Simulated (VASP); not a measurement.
# SiC2: single point with PBE

The system is SiC2.

```
CELL_PARAMETERS angstrom
0.00000 2.44658 3.66881
1.74408 0.00000 3.66881
1.74408 2.44658 0.00000
ATOMIC_POSITIONS crystal
Si 0.50000 0.50000 0.50000
C 0.34304 0.34304 0.15696
C 0.15696 0.15696 0.34304
```

```
Program                : VASP 6.6.1
Task                   : single point
Functional             : PBE
Potentials or basis    : VASP PAW PBE potentials, release 64 (Si, C)
Cutoff                 : 600 eV
k mesh                 : 6 × 6 × 6
Occupations            : gaussian, width 0.1 eV
Spin                   : collinear spin
Starting moments       : [0.0, 1.0, 1.0] μB
Dipole correction      : no
Further INCAR settings : ALGO = Normal; EDIFF = 1e-06; NBANDS = 17
```

* Pressure: -0.2 GPa
* Largest force: 0.039 eV/Å
* Band gap on the k mesh: zero (filled and empty bands overlap)
* Net moment: 0.00 μB per cell
* Valence electrons inside the program's atomic spheres: Si 1.65; C 2.52

Forces in eV/Å, atoms in the order of the input:
```
Si   0.000  0.000  0.000
C    0.000  0.000  0.039
C    0.000  0.000 -0.039
```

Stress tensor (GPa, compression positive):
```
-0.31  0.00  0.00
 0.00 -0.91  0.00
 0.00  0.00  0.67
```

Levels at points of the mesh, in eV from the Fermi level:
Spin up:
```
           k point  band 2  band 3  band 4  band 5  band 6  band 7  band 8  band 9  band 10  band 11
(0.00, 0.00, 0.00)   -9.21   -8.28   -2.71   -2.14    0.70    0.96    4.01    6.10     9.55    10.28
(0.50, 0.00, 0.00)  -10.76   -7.71   -6.51   -3.01   -1.61    1.58    5.25    5.61     7.14    10.57
(0.50, 0.50, 0.00)  -13.89   -3.87   -3.40   -3.04    2.48    2.96    3.73    6.70     7.01     7.82
(0.50, 0.00, 0.50)   -9.31   -7.22   -7.07   -4.49   -1.32   -0.48    2.95    4.08     4.73    13.87
(0.00, 0.50, 0.50)  -10.11   -7.71   -6.76   -4.44   -3.88    2.25    2.35    6.14     9.17    10.85
```
Spin down:
```csv
k point,band 2,band 3,band 4,band 5,band 6,band 7,band 8,band 9,band 10,band 11
"(0.00, 0.00, 0.00)",-9.21,-8.29,-2.71,-2.14,0.70,0.96,4.01,6.10,9.55,10.28
"(0.50, 0.00, 0.00)",-10.76,-7.71,-6.51,-3.02,-1.61,1.58,5.25,5.61,7.14,10.57
"(0.50, 0.50, 0.00)",-13.89,-3.87,-3.40,-3.04,2.48,2.96,3.73,6.70,7.01,7.82
"(0.50, 0.00, 0.50)",-9.31,-7.22,-7.07,-4.49,-1.32,-0.48,2.95,4.08,4.73,13.87
"(0.00, 0.50, 0.50)",-10.11,-7.71,-6.76,-4.44,-3.88,2.25,2.35,6.14,9.17,10.85
```

It took 98 s on 1 thread of Intel Xeon 8481C, with other jobs on the host, peak memory 0.2 GiB.

Caveat: the k points lie up to 0.40 Å⁻¹ apart, too coarse for converged energies and pressures of a metal.
